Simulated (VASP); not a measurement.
A run of VASP 6.6.1 is set up as follows.

INCAR

```
SYSTEM = W4N
  PREC = Accurate
  ENCUT = 520
  EDIFF = 1E-6
  ISMEAR = 0
  SIGMA = 0.1
  LREAL = .False.
  LASPH = .True.
  NELM = 100
  ALGO = Fast
  ISIF = 2
  LWAVE = .False.
  LCHARG = .False.
  LDIPOL = .True.
  IDIPOL = 3
  DIPOL = 0.5 0.5 0.357
  GGA = PE
  IBRION = 2
  NSW = 36
  EDIFFG = -0.025
```

KPOINTS

```
Automatic mesh
0
Gamma
  8 8 1
  0 0 0
```

Contents of POSCAR:

```
W4N
1.0
    3.1836991688      0.0000000000      0.0000000000
    0.0000000000      3.1836991688      0.0000000000
    0.0000000000      0.0000000000     20.1425775749
W N
4 1
Selective dynamics
Direct
    0.5000000000      0.5000000000      0.1985843165  F F F
    0.0000000000      0.0000000000      0.2776134069  F F F
    0.5000000000      0.5000000000      0.3599451800  F F F
    0.0000000000      0.0000000000      0.4290700901  F F F
    0.0000000000      0.1250000000      0.5184330325  F F T
```

Potentials or basis: VASP PAW PBE potentials, release 64 (W_sv, N).

Command:

```sh
$ cat potpaw_PBE.64/W_sv/POTCAR potpaw_PBE.64/N/POTCAR > POTCAR
$ mpirun -np 1 vasp_std > vasp.out
```

Predict the band gap on the k mesh.

zero (an odd number of electrons rules out a gap without spin polarisation).

Estimate the energy gained by relaxing.

24.8 meV/atom.

Final structure:
```
W N
1.0
     3.18370    0.00000    0.00000
     0.00000    3.18370    0.00000
     0.00000    0.00000   20.14258
W N
4 1
Direct
  0.50000 0.50000 0.19858
  0.00000 0.00000 0.27761
  0.50000 0.50000 0.35995
  0.00000 0.00000 0.42907
  0.00000 0.12500 0.51388
```

Caveat: spin-orbit coupling is left out, which moves the levels of the heavy elements.

Time and hardware: the PBE relaxation behind this (5 atoms in its input) took 25 min (wall time) on one MPI rank of virtual AMD Turin. The host was shared with other jobs.
